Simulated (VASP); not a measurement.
Runs of VASP 6.6.1 on Mn. The structure is that of space group Pm-3m (No. 221), or close to it. The cells are those of the table. 

```tsv
cell	gap on the mesh (eV)	pressure (GPa)
a = 2.284 Å, 1 atom	none	8.7
a = 2.345 Å, 1 atom	none	-6.5
a = 2.404 Å, 1 atom	none	(a)
a = 2.315 Å, 1 atom	none	(b)
a = 2.218 Å, 1 atom	none	32.5
```

Alike in all rows: task single point; level BLYP; potentials or basis VASP PAW PBE potentials, release 64 (Mn_pv); no spin polarisation; k mesh 15 × 15 × 15; cutoff (eV) 520; smearing fermi-dirac 0.1 eV.

Question: Estimate the missing entries.

Answer: (a) -16.4; (b) 0.3.

Caveats: the PAW data sets were made with another functional, which shifts forces and pressure a little; the run has no spin polarisation.

A gap of «none» marks levels without a gap at the run's occupations.

Timing: 5 timed runs behind this (BLYP single point) needed 26 to 36 s of wall time each (median 33 s), on one MPI rank of AMD EPYC 7R13. Launch command: `mpirun -np 1 vasp_std > vasp.out`. The hosts were shared with other jobs, which can slow a run.
